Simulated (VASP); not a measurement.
# CoO (C2/m) in VASP: a series of runs, part 3 of 3

VASP 6.6.1. The steps go on from the part before.

## Step 6: Single point, revPBE+D3(BJ)+U, collinear spin, ferromagnetic start

This run uses another cell than the first one, of 9.58 Å³/atom.

File INCAR:

```
PREC = Accurate
ENCUT = 520
EDIFF = 1E-6
ISMEAR = 0
SIGMA = 0.05
LREAL = F
LASPH = T
NELM = 150
ALGO = Normal
ISIF = 2
LWAVE = F
LCHARG = F
ISPIN = 2
MAGMOM = 2.86 0
LORBIT = 11
LMAXMIX = 4
LDAU = T
LDAUTYPE = 2
LDAUL = 2 -1
LDAUU = 3.3 0
LDAUJ = 0 0
LDAUPRINT = 1
GGA = RE
IVDW = 12
NBANDS = 18
```

File KPOINTS:

```
Automatic mesh
0
Gamma
  10 10 10
```

File POSCAR:

```
CoO
1.0
   -1.5061962399      1.5062457501      2.1287046890
    1.4907629316     -1.5062457501      2.1175717995
    1.5061962399      1.5062457501     -2.1287046890
Co O
1 1
Direct
    0.0000000000      0.0000000000      0.0000000000
    0.5000000000      0.5000000000      0.0000000000
```

Potentials or basis: VASP PAW PBE potentials, release 64 (Co, O).

Run with:

```bash
$ cat potpaw_PBE.64/Co/POTCAR potpaw_PBE.64/O/POTCAR > POTCAR
$ mpirun -np 1 vasp_std > vasp.out
```

OUTCAR:

```text
PREC = Accurate
   ENCUT = 520
   EDIFF = 1E-6
   ISMEAR = 0
   LREAL = F
   LASPH = T
   NELM = 150
   ISIF = 2
   ISPIN = 2
   LORBIT = 11
   GGA = RE
   IVDW = 12
 IVDW          = 12

 ion  position               nearest neighbor table
   1  0.000  0.000  0.000-   2 2.12   2 2.12   2 2.12   2 2.12   2 2.12   2 2.12
   2  0.500  0.500  0.000-   1 2.12   1 2.12   1 2.12   1 2.12   1 2.12   1 2.12

  LATTYP: Found a base centered monoclinic cell.
 ALAT       =     5.1793761957
 B/A-ratio  =     0.5816321090
 C/A-ratio  =     0.5786372212
 COS(beta)  =    -0.5726120058

  Lattice vectors:

 A1 = (  -1.4907629316,  -1.5062457501,  -2.1175717995)
 A2 = (  -1.4907629316,   1.5062457501,  -2.1175717995)
 A3 = (   2.9969591715,   0.0000000000,  -0.0111328895)

Analysis of symmetry for initial positions (statically):
=====================================================================
 Subroutine PRICEL returns:
 Original cell was already a primitive cell.

 Routine SETGRP: Setting up the symmetry group for a
 base centered monoclinic supercell.

 Subroutine GETGRP returns: Found  4 space group operations
 (whereof  4 operations were pure point group operations)
 out of a pool of  4 trial point group operations.

The static configuration has the point symmetry C_2h.

Analysis of symmetry for dynamics (positions and initial velocities):
=====================================================================
 Subroutine PRICEL returns:
 Original cell was already a primitive cell.

 Routine SETGRP: Setting up the symmetry group for a
 base centered monoclinic supercell.

 Subroutine GETGRP returns: Found  4 space group operations
[... 190 lines left out ...]
  o =  1.0127  v = -1.0000  0.0040 -0.0000 -0.0000 -0.0000  0.0000  0.0000  0.0000  0.0000  0.0000      0.0000  0.0000  0.0000  0.0000  0.0000  0.0000  0.0000  0.0000  0.0000  0.0000
  o =  1.0135  v =  0.0000 -0.0000 -1.0000  0.0006 -0.0021  0.0000  0.0000  0.0000  0.0000  0.0000      0.0000  0.0000  0.0000  0.0000  0.0000  0.0000  0.0000  0.0000  0.0000  0.0000

 number of electron      15.0000005 magnetization       3.0000014

 Free energy of the ion-electron system (eV)
  ---------------------------------------------------
  ext. energy  EPLUGINS =         0.00000000
  ---------------------------------------------------
  free energy    TOTEN  =       -10.77635593 eV

  energy without entropy =      -10.77354409  energy(sigma->0) =      -10.77495001

 E-fermi :   7.9711     XC(G=0): -12.2960

 val. band max:        7.9695977293   @ k =   0.5000   0.5000   0.5000
 cond. band min:       7.9733584976   @ k =  -0.2000  -0.2000   0.1000
 fundamental gap:      0.0037607683
 Fermi energy:         7.9710539629

 spin component 1

 k-point     1 :       0.0000    0.0000    0.0000
  band No.  band energies     occupation
      1     -11.9923      1.00000
      2       2.7963      1.00000
      3       3.0911      1.00000
      4       3.1427      1.00000
      5       3.1430      1.00000
      6       3.9302      1.00000
[... 1001 lines left out ...]
     17      37.4509      0.00000
     18      38.0173      0.00000

 [... further k-points ...]

------------------------ aborting loop because EDIFF is reached ----------------------------------------

 Edisp (eV)   -0.99521

 E8    (eV) :    -0.6547

  FORCE on cell =-STRESS in cart. coord.  units (eV):
  Direction    XX          YY          ZZ          XY          YZ          ZX
  --------------------------------------------------------------------------------------
  -------------------------------------------------------------------------------------
  Total      11.99856    11.89550    11.17165     0.00000     0.00000    -0.09150
  in kB    1002.90677   994.29258   933.78939     0.00000     0.00000    -7.64801
  external pressure =      977.00 kB  Pullay stress =        0.00 kB

 VOLUME and BASIS-vectors are now :
 -----------------------------------------------------------------------------
  energy-cutoff  :      520.00
  volume of cell :       19.17
      direct lattice vectors                 reciprocal lattice vectors
    -1.506196240  1.506245750  2.128704689     0.000874832  0.331951144  0.235503624
     1.490762932 -1.506245750  2.117571799     0.334550883  0.000000000  0.236716387
     1.506196240  1.506245750 -2.128704689     0.333676051  0.331951144  0.001212763

 POSITION                                       TOTAL-FORCE (eV/Angst)
 -----------------------------------------------------------------------------------
      0.00000      0.00000      0.00000         0.000000      0.000000      0.000000
     -0.00772      0.00000      2.12314         0.000000     -0.000000     -0.000000
 -----------------------------------------------------------------------------------
    total drift:                               -0.000000      0.000000     -0.000000

  FREE ENERGIE OF THE ION-ELECTRON SYSTEM (eV)
  ---------------------------------------------------
  free  energy   TOTEN  =       -11.7715676064 eV

  energy  without entropy=      -11.7687557632  energy(sigma->0) =      -11.77016168

 total charge

# of ion       s       p       d       tot
------------------------------------------
    1        0.300   0.368   7.137   7.806
    2        1.556   3.462   0.000   5.018
--------------------------------------------------
tot          1.857   3.830   7.137  12.824

 magnetization (x)

# of ion       s       p       d       tot
------------------------------------------
    1        0.020   0.017   2.702   2.739
    2        0.023   0.224   0.000   0.247
--------------------------------------------------
tot          0.044   0.241   2.702   2.987
```

stdout:

```text
POSCAR found type information on POSCAR CoO
 POSCAR found :  2 types and       2 ions
 scaLAPACK will be used
 -----------------------------------------------------------------------------
|                                                                             |
|                                                                             |
|     You enforced a specific xc type in the INCAR file but a different       |
|     I HOPE YOU KNOW WHAT YOU ARE DOING!                                     |
|                                                                             |
 -----------------------------------------------------------------------------

 LDA part: xc-table for (Slater+PW92), standard interpolation
 POSCAR, INCAR and KPOINTS ok, starting setup
 FFT: planning ... GRIDC
 FFT: planning ... GRID_SOFT
 FFT: planning ... GRID
 WAVECAR not read
 entering main loop
```

It took 6.6 min on 1 thread of Intel Xeon Platinum 8488C (Sapphire Rapids), shared host; peak memory 0.28 GiB.

What came out:

```yaml
Free_energy: -11.7716 eV
Pressure: 97.7 GPa
Band_gap_on_the_k_mesh: zero (filled and empty bands overlap)
Net_moment: 3.00 μB per cell
Site_moments: Co +2.74; O +0.25 μB
Valence_electrons_inside_the_program's_atomic_spheres: Co 7.81; O 5.02
Dispersion_energy_per_atom: -0.498 eV
```

Stress tensor (GPa, compression positive):
```
100.29   0.00  -0.76
  0.00  99.43   0.00
 -0.76   0.00  93.38
```

Eigenvalues of the final occupation matrices:
| site | spin | trace | eigenvalues |
| --- | --- | --- | --- |
| site 1 d | 1 | 4.93 | 0.97 0.97 0.97 1.01 1.01 |
| site 1 d | 2 | 2.23 | 0.13 0.14 0.50 0.51 0.96 |

Caveat: the stress differs along the axes, from 93 to 100 GPa; the PAW data sets were made with another functional, which shifts forces and pressure a little; a cell with one magnetic atom can't hold antiferromagnetic order, which such compounds often take. The state reached can hang on the start; a lower one may exist.

## Step 7: Overview

```csv
level,potentials or basis,cell,cutoff (eV),gap on the mesh (eV),pressure (GPa),moment (μB)
revPBE+D3(BJ)+U,"VASP PAW PBE potentials, release 64 (Co_sv, O)","a = 3.051, b = 3.021 Å, angles 120.3, 120.0, 90.0°, 2 atoms",700,none,-7.5,3.00
revPBE+D3(BJ)+U,"VASP PAW PBE potentials, release 64 (Co, O)","a = 3.009, b = 2.981 Å, angles 120.3, 120.0, 90.0°, 2 atoms",520,none,19.7,3.00
PBE+U,"VASP PAW PBE potentials, release 64 (Co, O)","a = 3.017, b = 2.990 Å, angles 120.3, 120.0, 90.0°, 2 atoms",520,none,1.1,3.00
revPBE+D4+U,"VASP PAW PBE potentials, release 64 (Co, O)","a = 3.017, b = 2.990 Å, angles 120.3, 120.0, 90.0°, 2 atoms",520,none,-1.0,3.00
revPBE+D3(BJ)+U,"VASP PAW PBE potentials, release 64 (Co, O)","a = 3.011, b = 2.996 Å, angles 120.1, 120.0, 90.0°, 2 atoms",520,none,97.7,3.00
```

Alike in all rows: task single point; spin collinear, ferromagnetic start; Co d U = 3.3 eV; k mesh 10 × 10 × 10; smearing gaussian 0.05 eV.

Caveats: a cell with one magnetic atom can't hold antiferromagnetic order, which such compounds often take; the PAW data sets were made with another functional, which shifts forces and pressure a little (at least some runs); the stress differs along the axes, from -11 to -6 GPa (at least some runs); the cell stands under pressure (at least some runs); the stress differs along the axes, from -3 to 4 GPa (at least some runs); the stress differs along the axes, from -5 to 2 GPa (at least some runs); the stress differs along the axes, from 93 to 100 GPa (at least some runs).

Total energies depend on the potentials used, so only differences within one code and one set of settings carry meaning.
